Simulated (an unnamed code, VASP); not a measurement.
# Two plane-wave programs on PbSe

```
CELL_PARAMETERS angstrom
2.18720 -6.04194 0.00000
2.18720 6.04194 0.00000
0.00000 0.00000 4.45049
ATOMIC_POSITIONS crystal
Pb 0.63176 0.36824 0.75000
Pb 0.36824 0.63176 0.25000
Se 0.86129 0.13871 0.75000
Se 0.13871 0.86129 0.25000
```

Change from the starting cell: strain +0.0150 x Voigt [1, -1, 0, 0, 0, 0], atoms carried along.

Alike in both runs: task single point; functional LDA; k mesh 8 × 8 × 6; occupations gaussian, width 0.05 eV; no spin polarisation.

|  | VASP | unnamed code |
| --- | --- | --- |
| version | VASP 6.6.1 | unnamed code |
| potentials or method | VASP PAW LDA potentials, release 64 (Pb_d, Se) | scalar-relativistic, plane waves, PAW |
| plane-wave cutoff (eV) | 520 | 420 |
| valence electrons in the cell | 40 | 60 |

```csv
,VASP,unnamed code,unnamed code less VASP
gap on the k mesh at the Fermi level (eV),1.07,1.08,+0.011
least direct gap on the mesh (eV),1.09,1.10,+0.010
pressure (GPa),-3.1,-3.2,-0.09
"traceless stress, the component that is largest in VASP (GPa)",1.65,1.62,-0.030
rms of the force components (eV/Å),0.052,0.042,-0.0094
```

LDA's correlation is that of Perdew and Zunger in VASP and of Perdew and Wang (1992) in the unnamed code. Atom by atom the forces differ by 0.012 eV/Å (rms over components). VASP's potentials hold 40 valence electrons a cell and the unnamed code's 60, so a difference there can come from the potentials and not from the codes.

Neither program's run includes spin-orbit coupling.
